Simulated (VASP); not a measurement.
Write the native input for VASP 6.6.1 that does the following.

| Quantity | Value |
| --- | --- |
| Task | single point |
| Functional | PBE |
| Potentials or basis | VASP PAW PBE potentials, release 64 (Ge_d, Sb, Te) |
| Cutoff | 410 eV |
| k mesh | 12 × 12 × 2 |
| Occupations | gaussian, width 0.02 eV |
| Spin | no spin polarisation |
| Dipole correction | no |
| k mesh for the DOS | 18 × 18 × 3 |
| Occupations for the DOS | tetrahedron |
| Further INCAR settings | ALGO = Normal; EDIFF = 1e-06 |

GeSb4Te7:

```xyz
12
Lattice="4.3204 0.0000 0.0000 -2.1602 3.7416 0.0000 0.0000 0.0000 24.5698" Properties=species:S:1:pos:R:3 pbc="T T T"
Ge    0.0000    0.0000   12.2849
Sb    2.1602    1.2472   22.5726
Sb    0.0000    2.4944    8.5704
Sb    0.0000    2.4944    1.9971
Sb    2.1602    1.2472   15.9994
Te    0.0000    2.4944   20.8646
Te    2.1602    1.2472    3.7051
Te    0.0000    0.0000   17.7007
Te    2.1602    1.2472   10.5904
Te    0.0000    2.4944   13.9794
Te    0.0000    0.0000    0.0000
Te    0.0000    0.0000    6.8691
```

These files were run (other wordings do the same):

POSCAR

```
GeSb4Te7
1.0
    4.3204007202      0.0000000000      0.0000000000
   -2.1602003601      3.7415767782      0.0000000000
    0.0000000000      0.0000000000     24.5697559598
Ge Sb Te
1 4 7
Direct
    0.0000000000      0.0000000000      0.5000000000
    0.6666666667      0.3333333333      0.9187155971
    0.3333333333      0.6666666667      0.3488175099
    0.3333333333      0.6666666667      0.0812844029
    0.6666666667      0.3333333333      0.6511824901
    0.3333333333      0.6666666667      0.8491992814
    0.6666666667      0.3333333333      0.1508007186
    0.0000000000      0.0000000000      0.7204257128
    0.6666666667      0.3333333333      0.4310324046
    0.3333333333      0.6666666667      0.5689675954
    0.0000000000      0.0000000000      0.0000000000
    0.0000000000      0.0000000000      0.2795742872
```

INCAR.step1

```
SYSTEM = GeSb4Te7
  PREC = Accurate
  ENCUT = 410
  EDIFF = 1E-6
  ISMEAR = 0
  SIGMA = 0.02
  LREAL = .FALSE.
  LASPH = .TRUE.
  NELM = 120
  ALGO = Normal
  ISIF = 2
  LWAVE = .FALSE.
  LCHARG = .TRUE.
  GGA = PE
  NBANDS = 50
  GGA_COMPAT = .FALSE.
  NEDOS = 2001
  LORBIT = 11
```

KPOINTS.step1

```
regular mesh
0
G
  12 12 2
  0 0 0
```

INCAR.step2

```
SYSTEM = GeSb4Te7
  PREC = Accurate
  ENCUT = 410
  EDIFF = 1E-6
  ISMEAR = -5
  SIGMA = 0.02
  LREAL = .FALSE.
  LASPH = .TRUE.
  NELM = 120
  ALGO = Normal
  ISIF = 2
  LWAVE = .FALSE.
  LCHARG = .FALSE.
  GGA = PE
  LORBIT = 10
  NEDOS = 2001
  ICHARG = 11
  GGA_COMPAT = .FALSE.
```

KPOINTS.step2

```
regular mesh
0
G
  18 18 3
  0 0 0
```

Potentials or basis: VASP PAW PBE potentials, release 64 (Ge_d, Sb, Te).

Command:

```bash
$ cat potpaw_PBE.64/Ge_d/POTCAR potpaw_PBE.64/Sb/POTCAR potpaw_PBE.64/Te/POTCAR > POTCAR
$ cp INCAR.step1 INCAR
$ cp KPOINTS.step1 KPOINTS
$ mpirun -np 1 vasp_std > vasp.out
$ cp INCAR.step2 INCAR
$ cp KPOINTS.step2 KPOINTS
$ mpirun -np 1 vasp_std > vasp.out
```

Results of the run:

```yaml
Valence_electrons_inside_the_program's_atomic_spheres: Ge 12.08; Sb 2.29; Te 3.33, 3.35, 3.36 (each value once)
```

It took 37 min on 1 thread of Oxide Virtual Turin-like Processor (shared host), peak memory 1.1 GiB.
